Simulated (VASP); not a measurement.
Crystal: SnSe2.

```xyz
3
Lattice="3.9086 0.0036 -0.0023 1.9520 3.3868 0.0254 1.8893 0.6907 7.4723" Properties=species:S:1:pos:R:3 pbc="T T T"
Sn    0.0000    0.0000    0.0000
Se    5.7947    2.9629    5.8778
Se    1.9553    1.1183    1.6177
```

* Program: VASP 6.6.1
* Task: relaxation of shape and atoms at fixed volume
* Functional: PBE
* Potentials or basis: VASP PAW PBE potentials, release 64 (Sn_d, Se)
* Cutoff: 600 eV
* k mesh: 8 × 8 × 4
* Occupations: gaussian, width 0.02 eV
* Spin: no spin polarisation

At the start: pressure -1.3 GPa; volume 32.94 Å³/atom.

Problem. Where does the relaxation end?

Solution. Over 7 steps the energy falls by 3.7 meV/atom; space group C2/m (No. 12, to 0.1 Å) before and after.

The path:
| step | energy change (eV) | largest force (eV/Å) | pressure (GPa) | volume (Å³) |
| --- | --- | --- | --- | --- |
| 1 | 0.0000 | 0.2254 | -1.30 | 98.81 |
| 2 | -0.0042 | 0.1413 | -1.02 | 98.81 |
| 3 | -0.0073 | 0.0015 | -0.54 | 98.81 |
| 4 | -0.0099 | 0.0108 | -0.35 | 98.81 |
| 5 | -0.0110 | 0.0254 | -0.13 | 98.81 |
| 6 | -0.0110 | 0.0248 | -0.13 | 98.81 |
| 7 | -0.0111 | 0.0036 | -0.06 | 98.81 |

Final structure:
```
Sn Se
1.0
     3.87266    0.00315   -0.00297
     1.93368    3.35567    0.02482
     1.87067    0.68244    7.61073
Sn Se
1 2
Direct
  0.00000 0.00000 0.00000
  0.74457 0.71290 0.79023
  0.25543 0.28710 0.20977
```

The PBE cell relaxation behind this (3 atoms in its input) took 27 min of wall time on one MPI rank of Intel Xeon 8259CL. The command was `mpirun -np 1 vasp_std > vasp.out`. The host was shared with other jobs.
